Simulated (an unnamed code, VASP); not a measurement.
# Cu in VASP and in the unnamed code

```
Cu
1.0
    -1.39170    1.39170    1.40815
     1.39170   -1.39170    1.40815
     1.39170    1.39170   -1.40815
Cu
1
Direct
  0.00000 0.00000 0.00000
```

Alike in both runs: task single point; functional LDA; k mesh 22 × 22 × 22; occupations gaussian, width 0.15 eV; no spin polarisation.

```csv
,VASP,unnamed code
version,VASP 6.6.1,unnamed code
potentials or method,"VASP PAW LDA potentials, release 64 (Cu), cutoff 520 eV","scalar-relativistic, plane waves, PAW"
valence electrons in the cell,11,19
```

|  | VASP | unnamed code | unnamed code less VASP |
| --- | --- | --- | --- |
| gap on the k mesh at the Fermi level (eV) | none | none | - |
| pressure (GPa) | 1.1 | 0.2 | -0.91 |
| traceless stress, the component that is largest in VASP (GPa) | 0.15 | 0.14 | -0.009 |

LDA's correlation is that of Perdew and Zunger in VASP and of Perdew and Wang (1992) in the unnamed code. A gap of «none» marks a metal or a gap that the smearing closes. VASP's potentials hold 11 valence electrons a cell and the unnamed code's 19, so a difference there can come from the potentials and not from the codes.

How long it took:

|  | VASP | unnamed code |
| --- | --- | --- |
| wall time | not given | 3.3 s |
| run on | 1 core | 1 thread |
| processor | Intel Xeon 6975P-C (Granite Rapids) | AMD EPYC 9R45 (Zen 5) |
| launch command | `mpirun -np 1 vasp_std > vasp.out` | `dft run input.yaml --threads 1 --pin off --max-ram 2048MiB --backend cpu --events-out ev --progress --plain --runs-dir out` |

Each run was timed once on a shared host, so it is rough. A run may also have computed things that aren't shown. The unnamed code was a development build. These times show the scale of the cost.
